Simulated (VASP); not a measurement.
Crystal: TePb.

```xyz
2
Lattice="0.0000 3.2679 3.2679 3.2679 0.0000 3.2679 3.2679 3.2679 0.0000" Properties=species:S:1:pos:R:3 pbc="T T T"
Te    3.2679    3.2679    3.2679
Pb    0.0000    0.0000    0.0000
```

Base run:

| Quantity | Value |
| --- | --- |
| Program | VASP 6.6.1 |
| Functional | PBE-based screened hybrid with 40 % exact exchange |
| Potentials or basis | VASP PAW PBE potentials, release 64 (Te, Pb_d) |
| Cutoff | 520 eV |
| k mesh | 4 × 4 × 4 |
| Occupations | gaussian, width 0.01 eV |
| Spin | no spin polarisation |

Its results: band gap on the k mesh 1.21 eV; pressure -1.0 GPa.

**Question.** The run is repeated on the same cell with these changes: functional from PBE-based screened hybrid with 40 % exact exchange to r2SCAN; cutoff from 520 eV to 550 eV; k mesh from 4 × 4 × 4 to 6 × 6 × 6. What comes out?

**Answer.** Band gap on the k mesh 1.09 eV; pressure 0.0 GPa.

Several settings changed at once.

Caveats: the PAW data sets were made with another functional, which shifts forces and pressure a little; spin-orbit coupling is left out, which moves the levels of the heavy elements.

A k mesh can miss the band edges.

Run times: of two timed runs behind this (inputs of 2 atoms), the shorter took 74 s of wall time and the longer 14 min, on one MPI rank of Intel Xeon (Emerald Rapids) or Intel Xeon Platinum 8124M (Skylake/Cascade Lake). For example: r2SCAN single point, 74 s. Launch command: `mpirun -np 1 vasp_std > vasp.out`. The hosts were shared, so the times are rough.
